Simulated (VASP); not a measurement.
A run of VASP 6.6.1 is set up as follows.

Contents of INCAR:

```
SYSTEM = Si6C
  ALGO = Normal
  DIPOL = 0.5 0.5 0.490
  EDIFF = 1E-6
  EDIFFG = -0.03
  ENCUT = 520
  GGA = PS
  IBRION = 2
  IDIPOL = 3
  ISIF = 2
  ISMEAR = 0
  ISPIN = 2
  KPAR = 4
  LASPH = .TRUE.
  LCHARG = .FALSE.
  LDIPOL = .TRUE.
  LORBIT = 11
  LREAL = .FALSE.
  LWAVE = .FALSE.
  MAGMOM = 0 0 0 0 0 0 2
  NELM = 150
  NSW = 90
  PREC = Accurate
  SIGMA = 0.05
```

File KPOINTS:

```
k-points
0
G
  9 9 1
  0 0 0
```

Contents of POSCAR:

```
Si6C
1.0
    3.8248883485      0.0000000000      0.0000000000
   -1.9124441742      3.3124504764      0.0000000000
    0.0000000000      0.0000000000     26.1211317360
Si C
6 1
Selective dynamics
Direct
    0.6666666667      0.3333333333      0.3254070339  F F F
    0.3333333333      0.6666666667      0.3559122530  F F F
    0.3333333333      0.6666666667      0.4464642100  F F F
    0.6666666667      0.3333333333      0.4756407796  T T T
    0.6666666667      0.3333333333      0.5672640784  T T T
    0.3333333333      0.6666666667      0.5929366659  T T T
    0.3333333333      0.6666666667      0.6649090451  T T T
```

Potentials or basis: VASP PAW PBE potentials, release 64 (Si, C).

Run with:

```console
$ cat potpaw_PBE.64/Si/POTCAR potpaw_PBE.64/C/POTCAR > POTCAR
$ mpirun -np 4 vasp_std > vasp.out
```

Question: Predict the energy gained by relaxing.

Answer: 11.6 meV/atom.

Question: What does it give for the site moments?

Answer: Si +0.00, +0.01, +0.02, -0.02 (each value once); C +0.42 μB.

Final structure:
```xyz
7
Lattice="3.8249 0.0000 0.0000 -1.9124 3.3125 0.0000 0.0000 0.0000 26.1211" Properties=species:S:1:pos:R:3 pbc="T T T"
Si    1.9124    1.1042    8.5000
Si    0.0000    2.2083    9.2968
Si    0.0000    2.2083   11.6622
Si    1.9124    1.1042   12.4505
Si    1.9124    1.1042   14.8282
Si    0.0000    2.2083   15.6684
C     0.0000    2.2083   17.5360
```

Caveat: a moment this small can come from the mesh or the smearing.

Time and hardware: the PBEsol relaxation behind this (7 atoms in its input) took 21 min of wall time on 4 MPI ranks of Intel Xeon 6975P-C (Granite Rapids). The host was shared, so the time is rough.
